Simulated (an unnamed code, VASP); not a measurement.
**AlNi in VASP and in the unnamed code**

```
Al Ni
1.0
     2.86041    0.00000    0.00000
     0.00000    2.86041    0.00000
     0.00000    0.00000    2.86041
Al Ni
1 1
Direct
  0.50000 0.50000 0.50000
  0.00000 0.00000 0.00000
```

Alike in both runs: task single point; functional LDA; k mesh 14 × 14 × 14; occupations gaussian, width 0.1 eV; no spin polarisation.

|  | VASP | unnamed code |
| --- | --- | --- |
| version | VASP 6.6.1 | unnamed code |
| potentials or method | VASP PAW LDA potentials, release 64 (Al, Ni) | scalar-relativistic, plane waves, PAW |
| plane-wave cutoff (eV) | 600 | 420 |
| valence electrons in the cell | 13 | 21 |

```csv
,VASP,unnamed code,unnamed code less VASP
gap on the k mesh at the Fermi level (eV),none,none,-
pressure (GPa),-4.8,-5.2,-0.38
```

The unnamed code warns that its potentials were made for another functional, while VASP's fit it. LDA's correlation is that of Perdew and Zunger in VASP and of Perdew and Wang (1992) in the unnamed code. A gap of «none» marks a metal or a gap that the smearing closes. VASP's potentials hold 13 valence electrons a cell and the unnamed code's 21, so a difference there can come from the potentials and not from the codes.

Time and hardware:

|  | VASP | unnamed code |
| --- | --- | --- |
| wall time | not given | 1.7 s |
| run on | 1 core | 4 threads |
| processor | Intel Xeon 8259CL | Intel Xeon Platinum 8259CL (Skylake/Cascade Lake) |
| launch command | `mpirun -np 1 vasp_std > vasp.out` | `dft run input.yaml --threads 4 --pin off --max-ram 10240MiB --backend cpu --events-out ev --progress --plain --runs-dir out` |

Each run was timed once on a shared host, so it is rough. A time includes anything else that the run computed. The unnamed code was a development build. These times show the scale of the cost.
